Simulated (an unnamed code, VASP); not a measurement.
**AgPdO2 in VASP and in the unnamed code**

INCAR

```
SYSTEM = AgPdO2
ALGO = Normal ; EDIFF = 1E-6
ENCUT = 520 ; ISIF = 2
ISMEAR = -1 ; LASPH = .True.
LCHARG = .True. ; LELF = .True.
LREAL = .False. ; LVHAR = .True.
LWAVE = .False. ; NBANDS = 24
NELM = 100 ; PREC = Accurate
SIGMA = 0.05
```

The input KPOINTS:

```
k-points
0
Gamma
  8 7 5
  0 0 0
```

POSCAR

```
AgPdO2
1.0
    3.0045097400      0.0000000000      0.0000000000
    0.0000000000      3.3471709200      0.0000000000
    0.0000000000      0.0000000000      5.4231404900
Ag Pd O
1 1 2
Direct
    0.5000000000      0.5000000000      0.5000000000
   -0.0750000000      0.0000000000      0.0369063795
    0.5750000000      0.0000000000      0.2091361505
    0.5000000000      0.0000000000      0.7539574700
```

Input for the unnamed code:

```yaml
crystal:
  lattice:
    - [3.00450974, 0.0, 0.0]
    - [0.0, 3.34717092, 0.0]
    - [0.0, 0.0, 5.42314049]
  atoms:
    - { symbol: Ag, position: [0.5, 0.5, 0.5] }
    - { symbol: Pd, position: [-0.075, 0.0, 0.0369063795] }
    - { symbol: O, position: [0.575, 0.0, 0.2091361505] }
    - { symbol: O, position: [0.5, 0.0, 0.75395747] }
kpoints:
  mp_grid: { grid: [8, 7, 5] }
scf:
  occupations: { method: fermi_dirac, width: 0.05 }
hamiltonian:
  xc: lda
  pseudopotentials: { kind: paw }
output:
  forces: true
  stress: true
  eigenvalues: true
  populations: true
```

Change from the starting cell: shortest bond scaled by 0.7, PAW files.

Alike in both runs: task single point; functional LDA; k mesh 8 × 7 × 5; occupations fermi-dirac, width 0.05 eV; no spin polarisation.

|  | VASP | unnamed code |
| --- | --- | --- |
| version | VASP 6.6.1 | unnamed code |
| potentials or method | VASP PAW LDA potentials, release 64 (Ag, Pd, O) | PAW with the unnamed code's default frozen-core files, scalar-relativistic |
| plane-wave cutoff (eV) | 520 | 420 |
| valence electrons in the cell | 33 | 49 |

```csv
,VASP,unnamed code,unnamed code less VASP
pressure (GPa),42.2,44.5,+2.27
"traceless stress, the component that is largest in VASP (GPa)",-62.55,-65.56,-3.011
rms of the force components (eV/Å),14.220,14.647,+0.4271
```

LDA's correlation is that of Perdew and Zunger in VASP and of Perdew and Wang (1992) in the unnamed code. Atom by atom the forces differ by 0.435 eV/Å (rms over components). Both programs put the cell under a high pressure, so it lies far from rest at this level. VASP's potentials hold 33 valence electrons a cell and the unnamed code's 49, so a difference there can come from the potentials and not from the codes.

Run times:

- unnamed code: 4.3 s of wall time on 1 thread of an AMD EPYC 9R45 (Zen 5), started by `dft run input.yaml --threads 1 --pin off --max-ram 3072MiB --backend cpu --events-out ev --progress --plain --runs-dir out`.

Each time is that of a single run on a shared host, so it is rough. A time includes anything else that the run computed. The unnamed code was a development build. These times show the scale of the cost.
